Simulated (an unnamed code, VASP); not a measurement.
**Two plane-wave programs on InSb**

POSCAR

```
InSb
1.0
    0.0327951302      3.3123081488      3.3123081488
    3.3123081488      0.0327951302      3.3123081488
    3.3123081488      3.3123081488      0.0327951302
In Sb
1 1
Direct
    0.0007615626      0.0007615626      0.0007615626
    0.2492384374      0.2492384374      0.2492384374
```

Contents of INCAR.step1:

```
SYSTEM = InSb
PREC = Accurate ; ENCUT = 550
ISMEAR = -1 ; SIGMA = 0.02
LREAL = .FALSE. ; LASPH = .TRUE.
NELM = 120 ; NBANDS = 16
GGA = PE ; ALGO = Normal
EDIFF = 1E-5 ; LWAVE = .TRUE.
LCHARG = .FALSE. ; GGA_COMPAT = .FALSE.
```

File INCAR.step2:

```
SYSTEM = InSb
PREC = Accurate ; ENCUT = 550
EDIFF = 1E-6 ; ISMEAR = -1
SIGMA = 0.02 ; LREAL = .FALSE.
LASPH = .TRUE. ; NELM = 120
ALGO = Normal ; ISIF = 2
LWAVE = .FALSE. ; LCHARG = .TRUE.
METAGGA = R2SCAN ; LMIXTAU = .TRUE.
LELF = .TRUE. ; LVHAR = .TRUE.
NBANDS = 16 ; ISTART = 1
GGA_COMPAT = .FALSE.
```

Contents of KPOINTS:

```
Automatic mesh
0
G
  6 6 6
  0 0 0
```

Input for the unnamed code:

```yaml
crystal:
  lattice:
    - [0.0327951302, 3.3123081488, 3.3123081488]
    - [3.3123081488, 0.0327951302, 3.3123081488]
    - [3.3123081488, 3.3123081488, 0.0327951302]
  atoms:
    - { symbol: In, position: [0.0007615626, 0.0007615626, 0.0007615626] }
    - { symbol: Sb, position: [0.2492384374, 0.2492384374, 0.2492384374] }
kpoints:
  mp_grid: { grid: [6, 6, 6] }
  band_path:
    path:
      - [0.0, 0.0, 0.0]
      - [-0.5, -0.5, 0.0]
      - [-0.375, -0.375, 0.25]
      - [-0.375, 0.0, 0.375]
      - [0.0, 0.0, 0.5]
      - [-0.5, -0.25, 0.25]
      - [-0.017904, -0.017904, -0.017904]
    npoints: 1
hamiltonian:
  xc: r2scan
scf:
  occupations: { method: fermi_dirac, width: 0.02 }
  n_extra_bands: 4
output:
  forces: true
  stress: true
  eigenvalues: true
```

Change from the starting cell: shear_111 strain +1.5%.

Alike in both runs: task single point; functional r2SCAN; k mesh 6 × 6 × 6; occupations fermi-dirac, width 0.02 eV; no spin polarisation.

|  | VASP | unnamed code |
| --- | --- | --- |
| version | VASP 6.6.1 | unnamed code |
| potentials or method | VASP PAW PBE potentials, release 64 (In_d, Sb) | plane waves, PAW |
| plane-wave cutoff (eV) | 550 | 500 |
| valence electrons in the cell | 18 | 28 |

|  | VASP | unnamed code | unnamed code less VASP |
| --- | --- | --- | --- |
| pressure (GPa) | -0.6 | -0.6 | +0.01 |
| traceless stress, the component that is largest in VASP (GPa) | -0.28 | -0.28 | +0.001 |
| rms of the force components (eV/Å) | 0.004 | 0.004 | +0.0002 |

VASP's potentials were made for PBE, not for r2SCAN. Atom by atom the forces differ by 0.000 eV/Å (rms over components). VASP's potentials hold 18 valence electrons a cell and the unnamed code's 28, so a difference there can come from the potentials and not from the codes.

Spin-orbit coupling is off throughout.

How long it took:

|  | unnamed code | VASP |
| --- | --- | --- |
| wall time | 12 s | not given |
| run on | 2 threads | 1 core |
| processor | Arm Neoverse N1 | Intel Xeon Platinum 8375C (Ice Lake) |
| launch command | `dft run input.yaml --threads 2 --pin off --max-ram 2211MiB --backend cpu --events-out ev --progress --plain --runs-dir out` | `mpirun -np 1 vasp_std > vasp.out` |

Each run was timed once on a host shared with other jobs, which can slow it. A time includes anything else that the run computed. The unnamed code was a development build.
